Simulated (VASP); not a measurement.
RbLuSe2, 4 atoms in the cell. Symmetry: R-3m, No. 166, trigonal system. Conventional cell: a = 3.907 Å, b = 3.907 Å, c = 22.615 Å, α = 90.00°, β = 90.00°, γ = 120.00°. Rb (site symmetry -3m) has 6 Se at 3.17 Å and 6 Rb at 3.91 Å within 4.2 Å. Lu (site symmetry -3m) has 6 Se at 2.73 Å within 3.6 Å. Within 3.6 Å of Se (site symmetry 3m) lie 3 Lu at 2.73 Å and 3 Rb at 3.17 Å. 

| Quantity | Value |
| --- | --- |
| Program | VASP 6.6.1 |
| Task | single point |
| Functional | r2SCAN |
| Potentials or basis | VASP PAW PBE potentials, release 64 (Rb_sv, Lu, Se) |
| Cutoff | 520 eV |
| k mesh | 6 × 6 × 6 |
| Occupations | gaussian, width 0.01 eV |
| Spin | no spin polarisation |
| Dipole correction | no |
| Further INCAR settings | ALGO = Normal; EDIFF = 1e-06; NBANDS = 31 |

Potentials or basis: VASP PAW PBE potentials, release 64 (Rb_sv, Lu, Se).

Command:

```bash
$ cat potpaw_PBE.64/Rb_sv/POTCAR potpaw_PBE.64/Lu/POTCAR potpaw_PBE.64/Se/POTCAR > POTCAR
$ cp INCAR.step1 INCAR
$ mpirun -np 1 vasp_std > vasp.out
$ cp INCAR.step2 INCAR
$ mpirun -np 1 vasp_std > vasp.out
```

Hardware: 1 thread of Intel(R) Xeon(R) 6975P-C (Granite Rapids), with other jobs on the host.

**Question.** How long does it take, and how much memory?

**Answer.** Wall time 26 min on 1 thread of Intel(R) Xeon(R) 6975P-C (Granite Rapids), with other jobs on the host, peak memory 0.62 GiB. Counts: k points 32.
